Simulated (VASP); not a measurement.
# CdS (P6_3mc) in VASP: single point with HSE06

Aim: the single point of CdS with HSE06.

Everything below comes from runs of VASP 6.6.1. Logs are shortened: lines on timing, memory, paths and dates and some standing lists are left out, and cuts for length are marked.

**1. The cell of the first run**

Symmetry: P6_3mc, No. 186, hexagonal system. The conventional cell has a = 4.125 Å, b = 4.125 Å, c = 6.710 Å, α = 90.00°, β = 90.00°, γ = 120.00°. Cd (site symmetry 3m) has 4 S at 2.52 to 2.53 Å within 3.3 Å. S (site symmetry 3m) has 4 Cd at 2.52 to 2.53 Å within 3.3 Å.

**2. Single point, HSE06**

The input, POSCAR:

```
CdS
1.0
    4.1246369226      0.0000000000      0.0000000000
   -2.0623184613      3.5720403564      0.0000000000
    0.0000000000      0.0000000000      6.7097112761
Cd S
2 2
Direct
    0.6666666667      0.3333333333      0.5001992790
    0.3333333333      0.6666666667      0.0001992790
    0.6666666667      0.3333333333      0.8768007210
    0.3333333333      0.6666666667      0.3768007210
```

The input, INCAR.step1:

```
  PREC = Accurate
  ENCUT = 520
  EDIFF = 1E-5
  ISMEAR = 0
  SIGMA = 0.01
  LREAL = F
  LASPH = T
  NELM = 60
  ALGO = Normal
  ISIF = 2
  LWAVE = T
  LCHARG = F
  GGA = PE
  NBANDS = 26
  KPAR = 4
```

The input, INCAR.step2:

```
  PREC = Accurate
  ENCUT = 520
  EDIFF = 1E-6
  ISMEAR = 0
  SIGMA = 0.01
  LREAL = F
  LASPH = T
  NELM = 60
  ALGO = Normal
  ISIF = 2
  LWAVE = F
  LCHARG = F
  GGA = PE
  LHFCALC = T
  HFSCREEN = 0.2079
  PRECFOCK = Normal
  ISTART = 1
  NBANDS = 26
  KPAR = 4
```

The input, KPOINTS:

```
regular mesh
0
Gamma
  6 6 4
```

Potentials or basis: VASP PAW PBE potentials, release 64 (Cd, S).

On the command line:

```console
> cat potpaw_PBE.64/Cd/POTCAR potpaw_PBE.64/S/POTCAR > POTCAR
> cp INCAR.step1 INCAR
> mpirun -np 4 vasp_std > vasp.out
> cp INCAR.step2 INCAR
> mpirun -np 4 vasp_std > vasp.out
```

OUTCAR:

```text
PREC = Accurate
   ENCUT = 520
   EDIFF = 1E-6
   ISMEAR = 0
   LREAL = F
   LASPH = T
   NELM = 60
   ISIF = 2
   GGA = PE
   LHFCALC = T
   HFSCREEN = 0.2079
   PRECFOCK = Normal
   ISTART = 1

 ion  position               nearest neighbor table
   1  0.667  0.333  0.500-   4 2.52   4 2.52   4 2.52   3 2.53
   2  0.333  0.667  0.000-   3 2.52   3 2.52   3 2.52   4 2.53
   3  0.667  0.333  0.877-   2 2.52   2 2.52   2 2.52   1 2.53
   4  0.333  0.667  0.377-   1 2.52   1 2.52   1 2.52   2 2.53

  LATTYP: Found a hexagonal cell.
 ALAT       =     4.1246369226
 C/A-ratio  =     1.6267398566

  Lattice vectors:

 A1 = (   4.1246369226,   0.0000000000,   0.0000000000)
 A2 = (  -2.0623184613,   3.5720403564,   0.0000000000)
 A3 = (   0.0000000000,   0.0000000000,   6.7097112761)

Analysis of symmetry for initial positions (statically):
=====================================================================
 Subroutine PRICEL returns:
 Original cell was already a primitive cell.

 Routine SETGRP: Setting up the symmetry group for a
 hexagonal supercell.

 Subroutine GETGRP returns: Found 12 space group operations
 (whereof  6 operations were pure point group operations)
 out of a pool of 24 trial point group operations.

The static configuration has the point symmetry C_3v.
 The point group associated with its full space group is C_6v.

Analysis of symmetry for dynamics (positions and initial velocities):
=====================================================================
 Subroutine PRICEL returns:
 Original cell was already a primitive cell.

 Routine SETGRP: Setting up the symmetry group for a
 hexagonal supercell.

 Subroutine GETGRP returns: Found 12 space group operations
 (whereof  6 operations were pure point group operations)
 out of a pool of 24 trial point group operations.

The dynamic configuration has the point symmetry C_3v.
 The point group associated with its full space group is C_6v.

 Subroutine INISYM returns: Found 12 space group operations
 (whereof  6 operations are pure point group operations),
 and found     1 'primitive' translations

----------------------------------------------------------------------------------------

                                     Primitive cell

  volume of cell :      98.8567

  direct lattice vectors                    reciprocal lattice vectors
     4.124636923  0.000000000  0.000000000     0.242445582  0.139976022  0.000000000
    -2.062318461  3.572040356  0.000000000     0.000000000  0.279952044  0.000000000
     0.000000000  0.000000000  6.709711276     0.000000000  0.000000000  0.149037710

  length of vectors
     4.124636923  4.124636923  6.709711276     0.279952044  0.279952044  0.149037710

  position of ions in fractional coordinates (direct lattice)
     0.666666667  0.333333333  0.500199279
     0.333333333  0.666666667  0.000199279
     0.666666667  0.333333333  0.876800721
     0.333333333  0.666666667  0.376800721

  ion indices of the primitive-cell ions
   primitive index   ion index
                 1           1
                 2           2
                 3           3
                 4           4

----------------------------------------------------------------------------------------

 KPOINTS: regular mesh

Automatic generation of k-mesh.
 Grid dimensions read from file:
 generate k-points for:    6    6    4

 Generating k-lattice:

  Cartesian coordinates                     Fractional coordinates (reciprocal lattice)
     0.040407597  0.023329337  0.000000000     0.166666667 -0.000000000  0.000000000
     0.000000000  0.046658674  0.000000000     0.000000000  0.166666667  0.000000000
     0.000000000  0.000000000  0.037259427     0.000000000  0.000000000  0.250000000

  Length of vectors
     0.046658674  0.046658674  0.037259427

  Shift w.r.t. Gamma in fractional coordinates (k-lattice)
     0.000000000  0.000000000  0.000000000

 Subroutine IBZKPT returns following result:
 ===========================================

 Found     21 irreducible k-points:

 Following reciprocal coordinates:
            Coordinates               Weight
  0.000000  0.000000  0.000000      1.000000
  0.166667  0.000000  0.000000      6.000000
  0.333333  0.000000  0.000000      6.000000
  0.500000  0.000000  0.000000      3.000000
  0.166667  0.166667  0.000000      6.000000
  0.333333  0.166667  0.000000     12.000000
[... 13 lines left out ...]
  0.333333  0.166667  0.500000     12.000000
  0.333333  0.333333  0.500000      2.000000
   k-points           NKPTS =     21   k-points in BZ     NKDIM =    144   number of bands    NBANDS=     26
   number of dos      NEDOS =    301   number of ions     NIONS =      4
   total plane-waves  NPLWV =  51200
   dimension x,y,z NGX =    32 NGY =   32 NGZ =   50
   dimension x,y,z NGXF=    64 NGYF=   64 NGZF=  100
   ions per type =               2   2
   NGX,Y,Z   is equivalent  to a cutoff of  12.90, 12.90, 12.39 a.u.
   NGXF,Y,Z  is equivalent  to a cutoff of  25.80, 25.80, 24.78 a.u.
 SYSTEM =  unknown system
   PREC   = accura    normal or accurate (medium, high low for compatibility)
   ISTART =      1    job   : 0-new  1-cont  2-samecut
   ICHARG =      0    charge: 1-file 2-atom 10-const
   ISPIN  =      1    spin polarized calculation?
   LNONCOLLINEAR =      F non collinear calculations
   LSORBIT =      F    spin-orbit coupling
   LASPH  =      T    aspherical Exc in radial PAW
   ENCUT  =  520.0 eV  38.22 Ry    6.18 a.u.   7.67  7.67 12.48*2*pi/ulx,y,z
   NELM   =     60;   NELMIN=  2; NELMDL=  0     # of ELM steps
   EDIFF  = 0.1E-05   stopping-criterion for ELM
   LREAL  =      F    real-space projection
   EDIFFG = 0.1E-04   stopping-criterion for IOM
   NSW    =      0    number of steps for IOM
   IBRION =     -1    ionic relax: 0-MD 1-quasi-New 2-CG
   NFREE  =      0    steps in history (QN), initial steepest desc. (CG)
   ISIF   =      2    stress and relaxation
   ISYM   =      3    0-nonsym 1-usesym 2-fastsym
   POTIM  = 0.5000    time-step for ionic-motion
   TEBEG  =    0.0;   TEEND  =   0.0 temperature during run
   PSTRESS=    0.0 pullay stress
   NELECT =      36.0000    total number of electrons
   NUPDOWN=      -1.0000    fix difference up-down
   EMIN   =  10.00;   EMAX   =-10.00  energy-range for DOS
   EFERMI =   0.00;   METHOD = LEGACY
   ISMEAR =     0;   SIGMA  =   0.01  broadening in eV -4-tet -1-fermi 0-gaus
   EFERMI_NEDOS =   21; number of points for ismear=-14 and -15
   IALGO  =     38    algorithm
   IMIX   =      1    mixing-type and parameters
     AMIX     =   0.40;   BMIX     =  1.00
     AMIX_MAG =   1.60;   BMIX_MAG =  1.00
  volume/ion in A,a.u.               =      24.71       166.78
  Fermi-wavevector in a.u.,A,eV,Ry     =   1.169070  2.209221 18.595405  1.366724
  Thomas-Fermi vector in A             =   2.305548
   LORBIT       =      0    0 simple, 1 ext, 2 COOP (PROOUT), +10 PAW based schemes
   GGA     = PE    functional components
   LHFCALC =     T    Hartree Fock is set to
   PRECFOCK=normal    Normal, Fast or Accurate (Low or Medium for compatibility)
   ENCUT4O =  -1.0   cutoff for four orbital integrals eV
   NKREDX  =     1    reduce k-point grid by
   NKREDY  =     1    reduce k-point grid by
   NKREDZ  =     1    reduce k-point grid by
   AEXX    =    0.2500 exact exchange contribution
   HFSCREEN=    0.2079 screening length (either q_TF or 0.3 A-1)
   HFSCREENC=   0.2079 screening length for correlation (either q_TF or 0.3 A-1)
   ENCUTFOCK=  -1.0 apply spherical cutoff to Coloumb kernel
   IVDW    =     0    specifies the selected vdW correction
   LEPSILON=     F    determine dielectric tensor
   LRPA    =     F    only Hartree local field effects (RPA)
 non-spin polarized calculation
 Gauss-broadening in eV      SIGMA  =   0.01
  energy-cutoff  :      520.00
  volume of cell :       98.86
 maximum number of plane-waves:      2695
 NGX is ok and might be reduce to    32

 number of electron      35.9999994 magnetization

 Free energy of the ion-electron system (eV)
  ---------------------------------------------------
  ext. energy  EPLUGINS =         0.00000000
  ---------------------------------------------------
  free energy    TOTEN  =       -15.22833482 eV

  energy without entropy =      -15.22833482  energy(sigma->0) =      -15.22833482

 E-fermi :   0.8124     XC(G=0):  -7.6024

 val. band max:        0.6922195230   @ k =   0.0000   0.0000   0.0000
 cond. band min:       2.9569122878   @ k =   0.0000   0.0000   0.0000
 fundamental gap:      2.2646927648
 Fermi energy:         0.8124118529

 k-point     1 :       0.0000    0.0000    0.0000
  band No.  band energies     occupation
      1     -12.8989      2.00000
      2     -12.4342      2.00000
      3      -8.1501      2.00000
      4      -8.1425      2.00000
      5      -8.1425      2.00000
      6      -8.0554      2.00000
[... 18 lines left out ...]
     25       9.5142      0.00000
     26       9.6697      0.00000

 k-point     2 :       0.1667    0.0000    0.0000
  band No.  band energies     occupation
      1     -12.7955      2.00000
      2     -12.3907      2.00000
      3      -8.1175      2.00000
      4      -8.1041      2.00000
      5      -8.0583      2.00000
      6      -8.0049      2.00000
[... 18 lines left out ...]
     25       9.4497      0.00000
     26      10.1395      0.00000

 k-point     3 :       0.3333    0.0000    0.0000
  band No.  band energies     occupation
      1     -12.5739      2.00000
      2     -12.3183      2.00000
      3      -8.0604      2.00000
      4      -8.0443      2.00000
      5      -7.9102      2.00000
      6      -7.8924      2.00000
[... 485 lines left out ...]
 k-point    20 :       0.3333    0.1667    0.5000
  band No.  band energies     occupation
      1     -12.3619      2.00000
      2     -12.3619      2.00000
      3      -7.9833      2.00000
      4      -7.9833      2.00000
      5      -7.9383      2.00000
      6      -7.9383      2.00000
[... 18 lines left out ...]
     25      10.4302      0.00000
     26      10.4302      0.00000

 k-point    21 :       0.3333    0.3333    0.5000
  band No.  band energies     occupation
      1     -12.3266      2.00000
      2     -12.3266      2.00000
      3      -7.9536      2.00000
      4      -7.9536      2.00000
      5      -7.9368      2.00000
      6      -7.9368      2.00000
[... 18 lines left out ...]
     25      11.1754      0.00000
     26      11.1754      0.00000

------------------------ aborting loop because EDIFF is reached ----------------------------------------

  FORCE on cell =-STRESS in cart. coord.  units (eV):
  Direction    XX          YY          ZZ          XY          YZ          ZX
  --------------------------------------------------------------------------------------
  -------------------------------------------------------------------------------------
  Total        1.4414673      1.4414673      1.4042646      0.0000000      0.0000000      0.0000000
  in kB       23.3619697     23.3619697     22.7590229      0.0000000      0.0000000      0.0000000
  external PRESSURE =      23.1609875 kB  Pullay stress =       0.0000000 kB

 VOLUME and BASIS-vectors are now :
 -----------------------------------------------------------------------------
  energy-cutoff  :      520.00
  volume of cell :       98.86
      direct lattice vectors                 reciprocal lattice vectors
     4.124636923  0.000000000  0.000000000     0.242445582  0.139976022  0.000000000
    -2.062318461  3.572040356  0.000000000     0.000000000  0.279952044  0.000000000
     0.000000000  0.000000000  6.709711276     0.000000000  0.000000000  0.149037710

 POSITION                                       TOTAL-FORCE (eV/Angst)
 -----------------------------------------------------------------------------------
      2.06232      1.19068      3.35619         0.000000      0.000000     -0.000005
     -0.00000      2.38136      0.00134        -0.000000     -0.000000     -0.000005
      2.06232      1.19068      5.88308        -0.000000      0.000000      0.000005
     -0.00000      2.38136      2.52822        -0.000000      0.000000      0.000005
 -----------------------------------------------------------------------------------
    total drift:                               -0.000000     -0.000014      0.000033

  FREE ENERGIE OF THE ION-ELECTRON SYSTEM (eV)
  ---------------------------------------------------
  free  energy   TOTEN  =       -15.2283348205 eV

  energy  without entropy=      -15.2283348205  energy(sigma->0) =      -15.22833482
```

It took 52 min on 4 MPI ranks of Intel Xeon Platinum 8488C (Sapphire Rapids), shared host; peak memory 0.39 GiB.

What came out:

```
Free energy            : -15.2283 eV
Pressure               : 2.3 GPa
Band gap on the k mesh : 2.26 eV
```

Caveat: the PAW data sets were made with another functional, which shifts forces and pressure a little.
